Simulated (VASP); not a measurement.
# Al2O3 (P-1) in VASP: notebook

The runs below take Al2O3 through single point, with PBE.

Program: VASP 6.6.1. These are calculated values, not measurements. Logs are shortened: lines on timing, memory, paths and dates and some standing lists are left out, and cuts for length are marked.

### Step 1. The cell of the first run

The typed cell holds 10 atoms: a = 5.180 Å, b = 5.180 Å, c = 5.180 Å, α = 55.30°, β = 55.30°, γ = 55.30°.

### Step 2. Single point, PBE (atoms displaced along a vibrational mode)

File INCAR:

```
SYSTEM = Al2O3
PREC = Accurate
ENCUT = 600
EDIFF = 1E-6
ISMEAR = 0
SIGMA = 0.05
LREAL = .FALSE.
LASPH = .TRUE.
NELM = 120
ALGO = Normal
ISIF = 2
LWAVE = .FALSE.
LCHARG = .FALSE.
GGA = PE
NBANDS = 35
GGA_COMPAT = .FALSE.
```

File KPOINTS:

```
Automatic mesh
0
G
  6 6 6
  0 0 0
```

File POSCAR:

```
Al2O3
1.0
    2.4040892946      1.3880016014      4.3737619151
   -2.4040892946      1.3880016014      4.3737619151
    0.0000000000     -2.7760032028      4.3737619151
Al O
4 6
Direct
    0.8553822086      0.8539201376      0.8470857236
    0.6461067096      0.6445957495      0.6529094711
    0.1446177914      0.1460798624      0.1529142764
    0.3538932904      0.3554042505      0.3470905289
    0.0560890665      0.4437745240      0.7500501763
    0.7344530333      0.0772904869      0.4649755474
    0.4227777172      0.7654967903      0.0350926580
    0.9439109335      0.5562254760      0.2499498237
    0.2655469667      0.9227095131      0.5350244526
    0.5772222828      0.2345032097      0.9649073420
```

Potentials or basis: VASP PAW PBE potentials, release 64 (Al, O).

Started as:

```
cat potpaw_PBE.64/Al/POTCAR potpaw_PBE.64/O/POTCAR > POTCAR
mpirun -np 1 vasp_std > vasp.out
```

OUTCAR:

```text
SYSTEM = Al2O3
   PREC = Accurate
   ENCUT = 600
   EDIFF = 1E-6
   ISMEAR = 0
   LREAL = .FALSE.
   LASPH = .TRUE.
   NELM = 120
   ISIF = 2
   GGA = PE

 ion  position               nearest neighbor table
   1  0.855  0.854  0.847-  10 1.86   9 1.88   8 1.89   6 1.90   5 1.99   7 2.09   2 2.68   3 2.78
                             3 2.83   3 2.85   2 3.23   2 3.23   2 3.29
   2  0.646  0.645  0.653-   9 1.86  10 1.88   8 1.89   7 1.91   5 1.99   6 2.09   1 2.68   4 2.78
                             4 2.83   4 2.85   1 3.23   1 3.23   1 3.29
   3  0.145  0.146  0.153-   7 1.86   6 1.88   5 1.89   9 1.90   8 1.99  10 2.09   4 2.68   1 2.78
                             1 2.83   1 2.85   4 3.23   4 3.23   4 3.29
   4  0.354  0.355  0.347-   6 1.86   7 1.88   5 1.89  10 1.91   8 1.99   9 2.09   3 2.68   2 2.78
                             2 2.83   2 2.85   3 3.23   3 3.23   3 3.29
   5  0.056  0.444  0.750-   3 1.89   4 1.89   2 1.99   1 1.99
   6  0.734  0.077  0.465-   4 1.86   3 1.88   1 1.90   2 2.09
   7  0.423  0.765  0.035-   3 1.86   4 1.88   2 1.91   1 2.09
   8  0.944  0.556  0.250-   1 1.89   2 1.89   4 1.99   3 1.99
   9  0.266  0.923  0.535-   2 1.86   1 1.88   3 1.90   4 2.09
  10  0.577  0.235  0.965-   1 1.86   2 1.88   4 1.91   3 2.09

  LATTYP: Found a trigonal (rhomboedric) cell.
 ALAT       =     5.1803462309
 COS(alpha) =     0.5692615799

  Lattice vectors:

 A1 = (   2.4040892946,   1.3880016014,   4.3737619151)
 A2 = (  -2.4040892946,   1.3880016014,   4.3737619151)
 A3 = (   0.0000000000,  -2.7760032028,   4.3737619151)

Analysis of symmetry for initial positions (statically):
=====================================================================
 Subroutine PRICEL returns:
 Original cell was already a primitive cell.

 Routine SETGRP: Setting up the symmetry group for a
 trigonal (rhombohedral) supercell.

 Subroutine GETGRP returns: Found  2 space group operations
 (whereof  2 operations were pure point group operations)
 out of a pool of 12 trial point group operations.

The static configuration has the point symmetry S_2 .

Analysis of symmetry for dynamics (positions and initial velocities):
=====================================================================
 Subroutine PRICEL returns:
 Original cell was already a primitive cell.

 Routine SETGRP: Setting up the symmetry group for a
 trigonal (rhombohedral) supercell.

 Subroutine GETGRP returns: Found  2 space group operations
 (whereof  2 operations were pure point group operations)
 out of a pool of 12 trial point group operations.

The dynamic configuration has the point symmetry S_2 .

 Subroutine INISYM returns: Found  2 space group operations
 (whereof  2 operations are pure point group operations),
 and found     1 'primitive' translations

----------------------------------------------------------------------------------------

                                     Primitive cell

  volume of cell :      87.5683

  direct lattice vectors                    reciprocal lattice vectors
     2.404089295  1.388001601  4.373761915     0.207978964  0.120076711  0.076212044
    -2.404089295  1.388001601  4.373761915    -0.207978964  0.120076711  0.076212044
     0.000000000 -2.776003203  4.373761915     0.000000000 -0.240153421  0.076212044

  length of vectors
     5.180346231  5.180346231  5.180346231     0.251956229  0.251956229  0.251956229

  position of ions in fractional coordinates (direct lattice)
     0.855382209  0.853920138  0.847085724
     0.646106710  0.644595749  0.652909471
     0.144617791  0.146079862  0.152914276
     0.353893290  0.355404251  0.347090529
     0.056089067  0.443774524  0.750050176
     0.734453033  0.077290487  0.464975547
     0.422777717  0.765496790  0.035092658
     0.943910933  0.556225476  0.249949824
     0.265546967  0.922709513  0.535024453
     0.577222283  0.234503210  0.964907342

  ion indices of the primitive-cell ions
   primitive index   ion index
                 1           1
                 2           2
                 3           3
                 4           4
                 5           5
                 6           6
                 7           7
                 8           8
                 9           9
                10          10

----------------------------------------------------------------------------------------

 KPOINTS: Automatic mesh

Automatic generation of k-mesh.
 Grid dimensions read from file:
 generate k-points for:    6    6    6

 Generating k-lattice:

  Cartesian coordinates                     Fractional coordinates (reciprocal lattice)
     0.034663161  0.020012785  0.012702007     0.166666667 -0.000000000  0.000000000
    -0.034663161  0.020012785  0.012702007    -0.000000000  0.166666667  0.000000000
     0.000000000 -0.040025570  0.012702007     0.000000000  0.000000000  0.166666667

  Length of vectors
     0.041992705  0.041992705  0.041992705

  Shift w.r.t. Gamma in fractional coordinates (k-lattice)
     0.000000000  0.000000000  0.000000000

 Subroutine IBZKPT returns following result:
 ===========================================

 Found    112 irreducible k-points:

 Following reciprocal coordinates:
            Coordinates               Weight
  0.000000  0.000000  0.000000      1.000000
  0.166667 -0.000000  0.000000      2.000000
 -0.000000  0.166667  0.000000      2.000000
  0.000000  0.000000  0.166667      2.000000
  0.333333 -0.000000  0.000000      2.000000
 -0.000000  0.333333  0.000000      2.000000
[... 16 lines left out ...]
 -0.166667  0.500000  0.000000      2.000000
  0.166667  0.000000  0.500000      2.000000
 [... further k-points ...]
   k-points           NKPTS =    112   k-points in BZ     NKDIM =    112   number of bands    NBANDS=     35
   number of dos      NEDOS =    301   number of ions     NIONS =     10
   total plane-waves  NPLWV =  74088
   dimension x,y,z NGX =    42 NGY =   42 NGZ =   42
   dimension x,y,z NGXF=    84 NGYF=   84 NGZF=   84
   ions per type =               4   6
   NGX,Y,Z   is equivalent  to a cutoff of  13.48, 13.48, 13.48 a.u.
   NGXF,Y,Z  is equivalent  to a cutoff of  26.96, 26.96, 26.96 a.u.
 SYSTEM =  Al2O3
   PREC   = accura    normal or accurate (medium, high low for compatibility)
   ISTART =      0    job   : 0-new  1-cont  2-samecut
   ICHARG =      2    charge: 1-file 2-atom 10-const
   ISPIN  =      1    spin polarized calculation?
   LNONCOLLINEAR =      F non collinear calculations
   LSORBIT =      F    spin-orbit coupling
   LASPH  =      T    aspherical Exc in radial PAW
   ENCUT  =  600.0 eV  44.10 Ry    6.64 a.u.  10.35 10.35 10.35*2*pi/ulx,y,z
   NELM   =    120;   NELMIN=  2; NELMDL= -5     # of ELM steps
   EDIFF  = 0.1E-05   stopping-criterion for ELM
   LREAL  =      F    real-space projection
   EDIFFG = 0.1E-04   stopping-criterion for IOM
   NSW    =      0    number of steps for IOM
   IBRION =     -1    ionic relax: 0-MD 1-quasi-New 2-CG
   NFREE  =      0    steps in history (QN), initial steepest desc. (CG)
   ISIF   =      2    stress and relaxation
   ISYM   =      2    0-nonsym 1-usesym 2-fastsym
   POTIM  = 0.5000    time-step for ionic-motion
   TEBEG  =    0.0;   TEEND  =   0.0 temperature during run
   PSTRESS=    0.0 pullay stress
   NELECT =      48.0000    total number of electrons
   NUPDOWN=      -1.0000    fix difference up-down
   EMIN   =  10.00;   EMAX   =-10.00  energy-range for DOS
   EFERMI =   0.00;   METHOD = LEGACY
   ISMEAR =     0;   SIGMA  =   0.05  broadening in eV -4-tet -1-fermi 0-gaus
   EFERMI_NEDOS =   21; number of points for ismear=-14 and -15
   IALGO  =     38    algorithm
   IMIX   =      4    mixing-type and parameters
     AMIX     =   0.40;   BMIX     =  1.00
     AMIX_MAG =   1.60;   BMIX_MAG =  1.00
  volume/ion in A,a.u.               =       8.76        59.09
  Fermi-wavevector in a.u.,A,eV,Ry     =   1.339799  2.531853 24.423286  1.795061
  Thomas-Fermi vector in A             =   2.468162
   LORBIT       =      0    0 simple, 1 ext, 2 COOP (PROOUT), +10 PAW based schemes
   GGA     = PE    functional components
   LHFCALC =     F    Hartree Fock is set to
   AEXX    =    0.0000 exact exchange contribution
   IVDW    =     0    specifies the selected vdW correction
   LEPSILON=     F    determine dielectric tensor
   LRPA    =     F    only Hartree local field effects (RPA)
 non-spin polarized calculation
 Gauss-broadening in eV      SIGMA  =   0.05
  energy-cutoff  :      600.00
  volume of cell :       87.57
 maximum number of plane-waves:      2964
 NGX is ok and might be reduce to    42
   NGX = 21   NGY = 21   NGZ = 21

 number of electron      47.9999998 magnetization

 Free energy of the ion-electron system (eV)
  ---------------------------------------------------
  ext. energy  EPLUGINS =         0.00000000
  ---------------------------------------------------
  free energy    TOTEN  =       -74.46836123 eV

  energy without entropy =      -74.46836123  energy(sigma->0) =      -74.46836123

 E-fermi :   6.2769     XC(G=0): -11.5425

 val. band max:        6.0701651044   @ k =   0.0000   0.0000   0.0000
 cond. band min:      11.5671782392   @ k =   0.0000   0.0000   0.0000
 fundamental gap:      5.4970131348
 Fermi energy:         6.2769404095

 k-point     1 :       0.0000    0.0000    0.0000
  band No.  band energies     occupation
      1     -13.2076      2.00000
      2     -10.9669      2.00000
      3     -10.7670      2.00000
      4     -10.6542      2.00000
      5     -10.4207      2.00000
      6     -10.4166      2.00000
[... 27 lines left out ...]
     34      18.9220      0.00000
     35      19.8059      0.00000

 k-point     2 :       0.1667   -0.0000    0.0000
  band No.  band energies     occupation
      1     -13.0702      2.00000
      2     -11.0405      2.00000
      3     -10.8560      2.00000
      4     -10.6795      2.00000
      5     -10.4853      2.00000
      6     -10.4063      2.00000
[... 828 lines left out ...]
 k-point    24 :       0.1667    0.0000    0.5000
  band No.  band energies     occupation
      1     -12.2403      2.00000
      2     -11.7943      2.00000
      3     -10.9304      2.00000
      4     -10.7799      2.00000
      5     -10.7549      2.00000
      6     -10.4131      2.00000
[... 27 lines left out ...]
     34      18.4778      0.00000
     35      19.1983      0.00000

 [... further k-points ...]

------------------------ aborting loop because EDIFF is reached ----------------------------------------

  FORCE on cell =-STRESS in cart. coord.  units (eV):
  Direction    XX          YY          ZZ          XY          YZ          ZX
  --------------------------------------------------------------------------------------
  -------------------------------------------------------------------------------------
  Total       -1.7843077      2.1196145      0.3195989      0.0022004      0.7568647      0.0008567
  in kB      -32.6462563     38.7811353      5.8474820      0.0402587     13.8478360      0.0156738
  external PRESSURE =       3.9941203 kB  Pullay stress =       0.0000000 kB

 VOLUME and BASIS-vectors are now :
 -----------------------------------------------------------------------------
  energy-cutoff  :      600.00
  volume of cell :       87.57
      direct lattice vectors                 reciprocal lattice vectors
     2.404089295  1.388001601  4.373761915     0.207978964  0.120076711  0.076212044
    -2.404089295  1.388001601  4.373761915    -0.207978964  0.120076711  0.076212044
     0.000000000 -2.776003203  4.373761915     0.000000000 -0.240153421  0.076212044

 POSITION                                       TOTAL-FORCE (eV/Angst)
 -----------------------------------------------------------------------------------
      0.00351      0.02100     11.18103         0.051304     -0.256439      0.185083
      0.00363     -0.02098      8.50090         0.049342      0.255155     -0.185148
     -0.00351     -0.02100      1.94025        -0.051304      0.256439     -0.185083
     -0.00363      0.02098      4.62039        -0.049342     -0.255155      0.185148
     -0.93203     -1.38833      5.46683        -0.123057      0.002644      0.003251
      1.57988     -0.16407      5.58407         0.523498      0.583128     -0.844349
     -0.82393      1.55191      5.35072         0.522600     -0.579624      0.841148
      0.93203      1.38833      7.65446         0.123057     -0.002644     -0.003251
     -1.57988      0.16407      7.53722        -0.523498     -0.583128      0.844349
      0.82393     -1.55191      7.77057        -0.522600      0.579624     -0.841148
 -----------------------------------------------------------------------------------
    total drift:                               -0.000000     -0.000000      0.000000

  FREE ENERGIE OF THE ION-ELECTRON SYSTEM (eV)
  ---------------------------------------------------
  free  energy   TOTEN  =       -74.4683612325 eV

  energy  without entropy=      -74.4683612325  energy(sigma->0) =      -74.46836123
```

Run time: 4.3 min. Hardware: 1 thread of Oxide Virtual Turin-like, shared host; peak memory 0.42 GiB.

What came out:

```
Free energy            : -74.4684 eV
Pressure               : 0.4 GPa
Largest force          : 1.152 eV/Å
Band gap on the k mesh : 5.50 eV
```

Forces in eV/Å, atoms in the order of the input:
```
Al   0.051 -0.256  0.185
Al   0.049  0.255 -0.185
Al  -0.051  0.256 -0.185
Al  -0.049 -0.255  0.185
O   -0.123  0.003  0.003
O    0.523  0.583 -0.844
O    0.523 -0.580  0.841
O    0.123 -0.003 -0.003
O   -0.523 -0.583  0.844
O   -0.523  0.580 -0.841
```

Stress tensor (GPa, compression positive):
```
-3.26  0.00  0.00
 0.00  3.88  1.38
 0.00  1.38  0.58
```

Caveat: the cell differs from its parent crystal (atoms displaced along a vibrational mode); the stress differs along the axes, from -3 to 4 GPa; forces of over 1 eV/Å act on the atoms, so gaps and moduli don't describe the material at rest.

### Step 3. Single point, PBE (atoms displaced along several vibrational modes)

File INCAR:

```
SYSTEM = Al2O3
PREC     = Accurate       ! precision mode
ENCUT    = 600            ! plane-wave cutoff, eV
EDIFF    = 1E-6           ! SCF threshold, eV
ISMEAR   = 0              ! smearing method
SIGMA    = 0.05           ! smearing width, eV
LREAL    = .FALSE.        ! projectors in reciprocal space
LASPH    = .TRUE.         ! aspherical terms in the spheres
NELM     = 120            ! most SCF steps
ALGO     = Normal         ! electronic algorithm
ISIF     = 2              ! what is computed and relaxed
LWAVE    = .FALSE.        ! write WAVECAR
LCHARG   = .FALSE.        ! write CHGCAR
GGA      = PE             ! functional
NBANDS   = 35             ! bands
GGA_COMPAT= .FALSE.
```

File KPOINTS:

```
regular mesh
0
G
  6 6 6
  0 0 0
```

File POSCAR:

```
Al2O3
1.0
    2.4040892946      1.3880016014      4.3737619151
   -2.4040892946      1.3880016014      4.3737619151
    0.0000000000     -2.7760032028      4.3737619151
Al O
4 6
Direct
    0.8436178736      0.8450799446      0.8519143586
    0.6548932082      0.6564041683      0.6480904467
    0.1563821264      0.1549200554      0.1480856414
    0.3451067918      0.3435958317      0.3519095533
    0.0583232424      0.4418131671      0.7499498237
    0.7655469667      0.0371218220      0.4206121437
    0.4628099739      0.7345032097      0.0793196509
    0.9416767576      0.5581868329      0.2500501763
    0.2344530333      0.9628781780      0.5793878563
    0.5371900261      0.2654967903      0.9206803491
```

Potentials or basis: VASP PAW PBE potentials, release 64 (Al, O).

Started as:

```
cat potpaw_PBE.64/Al/POTCAR potpaw_PBE.64/O/POTCAR > POTCAR
mpirun -np 1 vasp_std > vasp.out
```

Wall time 4.3 min (1 thread of Oxide Virtual Turin-like, shared host); peak memory 0.41 GiB.

The run converged. Its results:

```
Free energy            : -74.2376 eV
Pressure               : 0.9 GPa
Largest force          : 1.474 eV/Å
Band gap on the k mesh : 5.72 eV
```

Forces on the atoms (eV/Å):
```
Al   0.208  0.454  1.387
Al   0.210 -0.455 -1.387
Al  -0.208 -0.454 -1.387
Al  -0.210  0.455  1.387
O   -0.223 -0.002 -0.003
O   -0.764 -0.197  1.129
O   -0.761  0.199 -1.126
O    0.223  0.002  0.003
O    0.764  0.197 -1.129
O    0.761 -0.199  1.126
```

Stress tensor (GPa, compression positive):
```
 1.30 -0.01  0.00
-0.01 -3.47  1.29
 0.00  1.29  4.96
```

Levels at points of the mesh, in eV from the valence-band top:
```tsv
k point	band 21	band 22	band 23	band 24	band 25	band 26	band 27	band 28
(0.00, 0.00, 0.00)	-0.33	-0.25	0.00	0.00	5.72	8.79	10.32	10.86
(0.50, 0.00, 0.00)	-1.04	-0.96	-0.30	-0.23	8.70	9.08	9.43	9.45
(0.00, 0.50, 0.00)	-1.04	-0.96	-0.30	-0.23	8.70	9.08	9.43	9.45
(0.00, 0.00, 0.50)	-0.67	-0.67	-0.38	-0.38	8.77	8.77	9.49	9.49
(0.50, 0.50, 0.00)	-0.98	-0.91	-0.71	-0.22	9.34	9.36	9.44	9.89
(0.50, 0.00, 0.50)	-1.00	-0.97	-0.74	-0.17	8.88	9.50	9.74	9.80
(0.00, 0.50, 0.50)	-1.00	-0.97	-0.74	-0.17	8.88	9.50	9.74	9.80
(0.50, 0.50, 0.50)	-0.50	-0.50	-0.31	-0.31	8.22	8.22	10.77	10.77
```

Caveat: the cell differs from its parent crystal (atoms displaced along several vibrational modes); the stress differs along the axes, from -3 to 5 GPa; forces of over 1 eV/Å act on the atoms, so gaps and moduli don't describe the material at rest.
